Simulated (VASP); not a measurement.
## Sr: single point with PBE

Sr:

```
CELL_PARAMETERS angstrom
4.47318 0.00000 0.00000
-2.23659 3.87388 0.00000
0.00000 0.00000 6.68241
ATOMIC_POSITIONS crystal
Sr 0.33333 0.66667 0.25000
Sr 0.66667 0.33333 0.75000
```

This cell differs from its parent crystal: strained.

```
Program             : VASP 6.6.1
Task                : single point
Functional          : PBE
Potentials or basis : VASP PAW PBE potentials, release 64 (Sr_sv)
Cutoff              : 520 eV
k mesh              : 12 × 12 × 6
Occupations         : gaussian, width 0.1 eV
Spin                : no spin polarisation
```

```json
{
 "Pressure": "-0.4 GPa",
 "Band gap on the k mesh": "zero (bands 10 and 11 overlap by 0.36 eV)"
}
```

Stress tensor (GPa, compression positive):
```
-0.95  0.00  0.00
 0.00 -0.95  0.00
 0.00  0.00  0.64
```

Levels at points of the mesh, in eV from the Fermi level:
| k point | band 7 | band 8 | band 9 | band 10 | band 11 | band 12 | band 13 | band 14 |
| --- | --- | --- | --- | --- | --- | --- | --- | --- |
| (0.00, 0.00, 0.00) | -18.67 | -18.66 | -3.62 | -0.91 | 0.31 | 2.08 | 2.08 | 2.57 |
| (0.50, 0.00, 0.00) | -18.71 | -18.68 | -1.29 | -0.69 | 0.14 | 0.15 | 1.40 | 1.82 |
| (0.00, 0.00, 0.50) | -18.68 | -18.68 | -2.59 | -2.59 | 1.50 | 1.50 | 1.99 | 1.99 |
| (0.50, 0.00, 0.50) | -18.70 | -18.70 | -0.84 | -0.84 | 0.11 | 0.11 | 1.38 | 1.38 |

Wall time 2.5 min on 1 thread of Intel(R) Xeon(R) Platinum 8259CL CPU @ 2.50GHz (Skylake/Cascade Lake) (shared host), peak memory 0.31 GiB.

Caveat: the cell differs from its parent crystal (strained).
